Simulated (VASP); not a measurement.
# Re (C2/c) in VASP: further runs

The runs below take Re through single point, with PBEsol.

Everything below comes from runs of VASP 6.6.1. Logs are shortened: lines on timing, memory, paths and dates and some standing lists are left out, and cuts for length are marked.

## Step 1: The cell of the first run

It takes space group C2/c (No. 15, monoclinic). Conventional cell: a = 2.767 Å, b = 4.764 Å, c = 4.470 Å, α = 90.00°, β = 102.55°, γ = 90.00°. Re (site symmetry 2) has 12 Re at 2.49 to 2.98 Å within 3.3 Å.

## Step 2: Single point, PBEsol (engineering shear strain xz -0.2200, engineering shear strain yz +0.0000)

The input, INCAR:

```
PREC = Accurate
ENCUT = 520
EDIFF = 1E-7
ISMEAR = 0
SIGMA = 0.15
LREAL = F
LASPH = T
NELM = 60
ALGO = Fast
ISIF = 2
LWAVE = F
LCHARG = F
GGA = PS
NBANDS = 14
```

The input, KPOINTS:

```
Automatic mesh
0
Gamma
  18 18 10
```

The input, POSCAR:

```
Re
1.0
    2.7502953086      0.0000000000     -0.3025324839
   -1.3751476543      2.3818256051      0.1512662420
   -0.4887619256      0.0000000000      4.4432902328
Re
2
Direct
    0.3333333333      0.6666666667      0.2500000000
    0.6666666667      0.3333333333      0.7500000000
```

Potentials or basis: VASP PAW PBE potentials, release 64 (Re).

Run with:

```bash
cat potpaw_PBE.64/Re/POTCAR > POTCAR
mpirun -np 1 vasp_std > vasp.out
```

OUTCAR:

```text
PREC = Accurate
   ENCUT = 520
   EDIFF = 1E-7
   ISMEAR = 0
   LREAL = F
   LASPH = T
   NELM = 60
   ISIF = 2
   GGA = PS

 ion  position               nearest neighbor table
   1  0.333  0.667  0.250-   2 2.49   2 2.49   2 2.74   2 2.74   2 2.98   2 2.98
   2  0.667  0.333  0.750-   1 2.49   1 2.49   1 2.74   1 2.74   1 2.98   1 2.98

  LATTYP: Found a base centered monoclinic cell.
 ALAT       =     2.7668845636
 B/A-ratio  =     1.7216660474
 C/A-ratio  =     1.6155684151
 COS(beta)  =    -0.2173698251

  Lattice vectors:

 A1 = (   1.3751476543,  -2.3818256051,  -0.1512662420)
 A2 = (   1.3751476543,   2.3818256051,  -0.1512662419)
 A3 = (  -0.4887619256,   0.0000000000,   4.4432902328)

Analysis of symmetry for initial positions (statically):
=====================================================================
 Subroutine PRICEL returns:
 Original cell was already a primitive cell.

 Routine SETGRP: Setting up the symmetry group for a
 base centered monoclinic supercell.

 Subroutine GETGRP returns: Found  4 space group operations
 (whereof  2 operations were pure point group operations)
 out of a pool of  4 trial point group operations.

The static configuration has the point symmetry S_2 .
 The point group associated with its full space group is C_2h.

Analysis of symmetry for dynamics (positions and initial velocities):
=====================================================================
 Subroutine PRICEL returns:
 Original cell was already a primitive cell.

 Routine SETGRP: Setting up the symmetry group for a
 base centered monoclinic supercell.

 Subroutine GETGRP returns: Found  4 space group operations
 (whereof  2 operations were pure point group operations)
 out of a pool of  4 trial point group operations.

The dynamic configuration has the point symmetry S_2 .
 The point group associated with its full space group is C_2h.

 Subroutine INISYM returns: Found  4 space group operations
 (whereof  2 operations are pure point group operations),
 and found     1 'primitive' translations

----------------------------------------------------------------------------------------

                                     Primitive cell

  volume of cell :      28.7546

  direct lattice vectors                    reciprocal lattice vectors
     2.750295309  0.000000000 -0.302532484     0.368050733  0.209923010  0.040485581
    -1.375147654  2.381825605  0.151266242     0.000000000  0.419846020  0.000000000
    -0.488761926  0.000000000  4.443290233     0.025059651 -0.000000000  0.227815009

  length of vectors
     2.766884564  2.754451989  4.470091309     0.425638455  0.419846020  0.229189145

  position of ions in fractional coordinates (direct lattice)
     0.333333333  0.666666667  0.250000000
     0.666666667  0.333333333  0.750000000

  ion indices of the primitive-cell ions
   primitive index   ion index
                 1           1
                 2           2

----------------------------------------------------------------------------------------

 KPOINTS: Automatic mesh

Automatic generation of k-mesh.
 Grid dimensions read from file:
 generate k-points for:   18   18   10

 Generating k-lattice:

  Cartesian coordinates                     Fractional coordinates (reciprocal lattice)
     0.020447263  0.011662389  0.002249199     0.055555556  0.000000000 -0.000000000
     0.000000000  0.023324779  0.000000000     0.000000000  0.055555556  0.000000000
     0.002505965 -0.000000000  0.022781501    -0.000000000  0.000000000  0.100000000

  Length of vectors
     0.023646581  0.023324779  0.022918915

  Shift w.r.t. Gamma in fractional coordinates (k-lattice)
     0.000000000  0.000000000  0.000000000

 Subroutine IBZKPT returns following result:
 ===========================================

 Found    866 irreducible k-points:

 Following reciprocal coordinates:
            Coordinates               Weight
  0.000000  0.000000  0.000000      1.000000
  0.055556 -0.000000  0.000000      4.000000
  0.111111 -0.000000  0.000000      4.000000
  0.166667  0.000000  0.000000      4.000000
  0.222222 -0.000000 -0.000000      4.000000
  0.277778  0.000000  0.000000      4.000000
[... 16 lines left out ...]
 -0.333333  0.055556  0.000000      4.000000
 -0.277778  0.055556 -0.000000      4.000000
 [... further k-points ...]
   k-points           NKPTS =    866   k-points in BZ     NKDIM =    866   number of bands    NBANDS=     14
   number of dos      NEDOS =    301   number of ions     NIONS =      2
   total plane-waves  NPLWV =  17280
   dimension x,y,z NGX =    24 NGY =   20 NGZ =   36
   dimension x,y,z NGXF=    48 NGYF=   40 NGZF=   72
   ions per type =               2
   NGX,Y,Z   is equivalent  to a cutoff of  14.42, 12.07, 13.39 a.u.
   NGXF,Y,Z  is equivalent  to a cutoff of  28.84, 24.14, 26.78 a.u.
 SYSTEM =  unknown system
   PREC   = accura    normal or accurate (medium, high low for compatibility)
   ISTART =      0    job   : 0-new  1-cont  2-samecut
   ICHARG =      2    charge: 1-file 2-atom 10-const
   ISPIN  =      1    spin polarized calculation?
   LNONCOLLINEAR =      F non collinear calculations
   LSORBIT =      F    spin-orbit coupling
   LASPH  =      T    aspherical Exc in radial PAW
   ENCUT  =  520.0 eV  38.22 Ry    6.18 a.u.   5.14  5.12  8.31*2*pi/ulx,y,z
   NELM   =     60;   NELMIN=  2; NELMDL= -5     # of ELM steps
   EDIFF  = 0.1E-06   stopping-criterion for ELM
   LREAL  =      F    real-space projection
   EDIFFG = 0.1E-05   stopping-criterion for IOM
   NSW    =      0    number of steps for IOM
   IBRION =     -1    ionic relax: 0-MD 1-quasi-New 2-CG
   NFREE  =      0    steps in history (QN), initial steepest desc. (CG)
   ISIF   =      2    stress and relaxation
   ISYM   =      2    0-nonsym 1-usesym 2-fastsym
   POTIM  = 0.5000    time-step for ionic-motion
   TEBEG  =    0.0;   TEEND  =   0.0 temperature during run
   PSTRESS=    0.0 pullay stress
   NELECT =      14.0000    total number of electrons
   NUPDOWN=      -1.0000    fix difference up-down
   EMIN   =  10.00;   EMAX   =-10.00  energy-range for DOS
   EFERMI =   0.00;   METHOD = LEGACY
   ISMEAR =     0;   SIGMA  =   0.15  broadening in eV -4-tet -1-fermi 0-gaus
   EFERMI_NEDOS =   21; number of points for ismear=-14 and -15
   IALGO  =     68    algorithm
   IMIX   =      4    mixing-type and parameters
     AMIX     =   0.40;   BMIX     =  1.00
     AMIX_MAG =   1.60;   BMIX_MAG =  1.00
  volume/ion in A,a.u.               =      14.38        97.02
  Fermi-wavevector in a.u.,A,eV,Ry     =   1.287899  2.433777 22.567769  1.658684
  Thomas-Fermi vector in A             =   2.419886
   LORBIT       =      0    0 simple, 1 ext, 2 COOP (PROOUT), +10 PAW based schemes
   GGA     = PS    functional components
   LHFCALC =     F    Hartree Fock is set to
   AEXX    =    0.0000 exact exchange contribution
   IVDW    =     0    specifies the selected vdW correction
   LEPSILON=     F    determine dielectric tensor
   LRPA    =     F    only Hartree local field effects (RPA)
 non-spin polarized calculation
 RMM-DIIS sequential band-by-band and
 Gauss-broadening in eV      SIGMA  =   0.15
  energy-cutoff  :      520.00
  volume of cell :       28.75
 maximum number of plane-waves:       787
 NGX is ok and might be reduce to    24

 number of electron      14.0000000 magnetization

 Free energy of the ion-electron system (eV)
  ---------------------------------------------------
  ext. energy  EPLUGINS =         0.00000000
  ---------------------------------------------------
  free energy    TOTEN  =       -26.06884690 eV

  energy without entropy =      -26.04716762  energy(sigma->0) =      -26.05800726

 E-fermi :   8.4384     XC(G=0): -13.9255

 val. band max:        8.4344966197   @ k =  -0.1667   0.3333   0.4000
 cond. band min:       8.4389101420   @ k =  -0.2778  -0.3889   0.4000
 fundamental gap:      0.0044135224
 Fermi energy:         8.4383716832

 k-point     1 :       0.0000    0.0000    0.0000
  band No.  band energies     occupation
      1      -2.0214      2.00000
      2       1.3894      2.00000
      3       5.5576      2.00000
      4       6.4152      2.00000
      5       6.4934      2.00000
      6       6.8388      2.00000
      7       7.3336      2.00000
      8       8.2731      1.88076
      9       9.0210      0.00000
     10       9.2769      0.00000
     11      10.5271      0.00000
     12      11.2096      0.00000
     13      19.3169      0.00000
     14      22.6376      0.00000

 k-point     2 :       0.0556   -0.0000    0.0000
  band No.  band energies     occupation
      1      -1.8886      2.00000
      2       1.5009      2.00000
      3       5.5397      2.00000
      4       6.3499      2.00000
      5       6.5492      2.00000
      6       6.7573      2.00000
      7       7.4081      2.00000
      8       8.1750      1.98699
      9       8.4662      0.79310
     10       9.2296      0.00000
     11      10.9677      0.00000
     12      11.5558      0.00000
     13      19.3173      0.00000
     14      22.8534      0.00000

 k-point     3 :       0.1111   -0.0000    0.0000
  band No.  band energies     occupation
      1      -1.5015      2.00000
      2       1.8109      2.00000
      3       5.3708      2.00000
      4       6.1749      2.00000
      5       6.4029      2.00000
      6       6.8877      2.00000
      7       7.5738      2.00000
      8       7.6909      2.00000
      9       8.0788      1.99930
     10       9.1238      0.00000
     11      11.3068      0.00000
     12      12.6178      0.00000
     13      19.3162      0.00000
     14      23.4429      0.00000

 k-point     4 :       0.1667    0.0000    0.0000
  band No.  band energies     occupation
      1      -0.8967      2.00000
      2       2.2331      2.00000
      3       4.9503      2.00000
      4       5.8240      2.00000
      5       6.0847      2.00000
      6       6.9424      2.00000
      7       7.5495      2.00000
      8       7.8609      2.00000
      9       8.2245      1.95622
     10       9.0129      0.00000
     11      11.5835      0.00000
     12      13.7922      0.00000
     13      19.3415      0.00000
     14      24.0666      0.00000

 k-point     5 :       0.2222   -0.0000   -0.0000
  band No.  band energies     occupation
      1      -0.1435      2.00000
      2       2.5848      2.00000
      3       4.4270      2.00000
      4       5.3507      2.00000
      5       5.7441      2.00000
      6       6.8899      2.00000
      7       7.7697      2.00000
      8       8.3003      1.80684
      9       8.8983      0.00001
     10       9.0263      0.00000
     11      11.8259      0.00000
[... 276 lines left out ...]
 k-point    22 :      -0.3889    0.0556    0.0000
  band No.  band energies     occupation
      1       1.6493      2.00000
      2       2.4208      2.00000
      3       3.1385      2.00000
      4       5.2446      2.00000
      5       5.4651      2.00000
      6       6.4010      2.00000
      7       8.5766      0.19254
      8      10.2981      0.00000
      9      10.8005      0.00000
     10      11.3929      0.00000
     11      12.3245      0.00000
     12      15.9829      0.00000
     13      19.4946      0.00000
     14      21.1799      0.00000

 k-point    23 :      -0.3333    0.0556    0.0000
  band No.  band energies     occupation
      1       1.1065      2.00000
      2       2.6483      2.00000
      3       3.6231      2.00000
      4       5.0913      2.00000
      5       5.4090      2.00000
      6       6.5252      2.00000
      7       8.2225      1.95816
      8       9.4295      0.00000
      9       9.8693      0.00000
     10      10.4190      0.00000
     11      12.1413      0.00000
     12      15.6159      0.00000
     13      20.6139      0.00000
     14      21.4349      0.00000

 k-point    24 :      -0.2778    0.0556   -0.0000
  band No.  band energies     occupation
      1       0.3580      2.00000
      2       2.7205      2.00000
      3       4.1761      2.00000
      4       5.0279      2.00000
      5       5.6444      2.00000
      6       6.6174      2.00000
      7       8.0319      1.99987
      8       8.7974      0.00071
      9       8.9743      0.00000
     10       9.5545      0.00000
     11      11.9547      0.00000
     12      15.1070      0.00000
     13      19.9767      0.00000
     14      23.0842      0.00000

 [... further k-points ...]

------------------------ aborting loop because EDIFF is reached ----------------------------------------

  FORCE on cell =-STRESS in cart. coord.  units (eV):
  Direction    XX          YY          ZZ          XY          YZ          ZX
  --------------------------------------------------------------------------------------
  -------------------------------------------------------------------------------------
  Total        1.1131474      3.1046106      3.2605090     -0.0000000      0.0000000      5.2588981
  in kB       62.0235044    172.9859250    181.6724306     -0.0000000      0.0000000    293.0207552
  external PRESSURE =     138.8939534 kB  Pullay stress =       0.0000000 kB

 VOLUME and BASIS-vectors are now :
 -----------------------------------------------------------------------------
  energy-cutoff  :      520.00
  volume of cell :       28.75
      direct lattice vectors                 reciprocal lattice vectors
     2.750295309  0.000000000 -0.302532484     0.368050733  0.209923010  0.040485581
    -1.375147654  2.381825605  0.151266242     0.000000000  0.419846020  0.000000000
    -0.488761926  0.000000000  4.443290233     0.025059651 -0.000000000  0.227815009

 POSITION                                       TOTAL-FORCE (eV/Angst)
 -----------------------------------------------------------------------------------
     -0.12219      1.58788      1.11082        -0.000000      0.791644      0.000000
      1.00858      0.79394      3.18120         0.000000     -0.791644     -0.000000
 -----------------------------------------------------------------------------------
    total drift:                               -0.000000      0.000000      0.000000

  FREE ENERGIE OF THE ION-ELECTRON SYSTEM (eV)
  ---------------------------------------------------
  free  energy   TOTEN  =       -26.0688468977 eV

  energy  without entropy=      -26.0471676246  energy(sigma->0) =      -26.05800726
```

Wall time 8.8 min (1 thread of Oxide Virtual Turin-like, shared host); peak memory 0.37 GiB.

What came out:

| Item | Value |
| --- | --- |
| Free energy | -26.0688 eV |
| Pressure | 13.9 GPa |
| Largest force | 0.792 eV/Å |
| Band gap on the k mesh | zero (bands 7 and 8 overlap by 2.89 eV) |

Forces on the atoms (eV/Å):
```
Re   0.000  0.792  0.000
Re   0.000 -0.792  0.000
```

Stress tensor (GPa, compression positive):
```
 6.20  0.00 29.30
 0.00 17.30  0.00
29.30  0.00 18.17
```

Caveat: the cell differs from its parent crystal (engineering shear strain xz -0.2200, engineering shear strain yz +0.0000); the stress differs along the axes, from 6 to 18 GPa; the PAW data sets were made with another functional, which shifts forces and pressure a little; spin-orbit coupling is left out, which moves the levels of the heavy elements.

## Step 3: Single point, PBEsol (engineering shear strain xz -0.1100, engineering shear strain yz +0.0000)

The input, INCAR:

```
  PREC = Accurate
  ENCUT = 520
  EDIFF = 1E-6
  ISMEAR = 0
  SIGMA = 0.15
  LREAL = False
  LASPH = True
  NELM = 80
  ALGO = Fast
  ISIF = 2
  LWAVE = False
  LCHARG = False
  GGA = PS
  NBANDS = 14
```

KPOINTS is that of step 2.

The input, POSCAR:

```
Re
1.0
    2.7502953086      0.0000000000     -0.1512662420
   -1.3751476543      2.3818256051      0.0756331210
   -0.2443809628      0.0000000000      4.4432902328
Re
2
Direct
    0.3333333333      0.6666666667      0.2500000000
    0.6666666667      0.3333333333      0.7500000000
```

Potentials or basis: VASP PAW PBE potentials, release 64 (Re).

Run with:

```bash
cat potpaw_PBE.64/Re/POTCAR > POTCAR
mpirun -np 1 vasp_std > vasp.out
```

Run time: 8.9 min. Hardware: 1 thread of Oxide Virtual Turin-like, shared host; peak memory 0.36 GiB.

The run converged. Its results:

- Free energy: -26.5597 eV
- Pressure: 3.5 GPa
- Largest force: 0.107 eV/Å
- Band gap on the k mesh: zero (bands 7 and 8 overlap by 3.08 eV)

Forces in eV/Å, atoms in the order of the input:
```
Re   0.000  0.107  0.000
Re   0.000 -0.107  0.000
```

Stress tensor (GPa, compression positive):
```
 2.09  0.00 18.07
 0.00  4.10  0.00
18.07  0.00  4.45
```

Levels at points of the mesh, in eV from the Fermi level:
```tsv
k point	band 5	band 6	band 7	band 8	band 9	band 10
(0.00, 0.00, 0.00)	-1.71	-1.00	-0.88	0.13	0.42	0.59
(0.50, 0.00, 0.00)	-1.82	-1.74	-0.10	3.96	4.20	4.52
(0.00, 0.50, 0.00)	-1.90	-1.50	-0.08	3.89	3.96	4.43
(0.00, 0.00, 0.50)	-1.89	-1.89	-1.49	-1.49	1.63	1.63
(0.50, 0.00, 0.50)	0.10	0.28	0.47	1.30	3.98	4.41
(0.00, 0.50, 0.50)	0.25	0.25	0.89	0.89	4.14	4.14
```

Caveat: the cell differs from its parent crystal (engineering shear strain xz -0.1100, engineering shear strain yz +0.0000); the cell stands under pressure; the PAW data sets were made with another functional, which shifts forces and pressure a little; spin-orbit coupling is left out, which moves the levels of the heavy elements.
